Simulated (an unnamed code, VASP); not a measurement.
NaTlTe2: VASP beside the unnamed code

```xyz
4
Lattice="4.6552 0.0000 0.0000 0.0000 4.6552 0.0000 0.0000 0.0000 7.3927" Properties=species:S:1:pos:R:3 pbc="T T T"
Na    0.0000    0.0000    0.0000
Te    0.0000    2.3276    1.9799
Te    2.3276    0.0000    5.4129
Tl    2.3276    2.3276    3.6964
```

Alike in both runs: task single point; functional PBE; k mesh 4 × 4 × 4; occupations fermi-dirac, width 0.02 eV; no spin polarisation.

```csv
,VASP,unnamed code
version,VASP 6.6.1,unnamed code
potentials or method,"VASP PAW PBE potentials, release 64 (Na_pv, Te, Tl_d)","plane waves, PAW"
plane-wave cutoff (eV),520,420
valence electrons in the cell,32,54
```

The unnamed code gave:

```
pressure (GPa)                     : 0.8
rms of the force components (eV/Å) : 0.040
```

Which values does VASP return?

Pressure (GPa): 0.8; rms of the force components (eV/Å): 0.038.

VASP's potentials hold 32 valence electrons a cell and the unnamed code's 54, so a difference there can come from the potentials and not from the codes.

Spin-orbit coupling is off throughout.

How long it took:

|  | VASP | unnamed code |
| --- | --- | --- |
| wall time | not given | 3 s |
| run on | 1 core | 2 threads |
| processor | virtual AMD Turin | Arm Neoverse V2 |
| launch command | `mpirun -np 1 vasp_std > vasp.out` | `dft run input.yaml --threads 2 --pin off --max-ram 2764MiB --backend cpu --events-out ev --progress --plain --runs-dir out` |

Each time is that of a single run on a host shared with other jobs, which can slow it. A run may also have computed things that aren't shown. The unnamed code was a development build. These times show the scale of the cost.
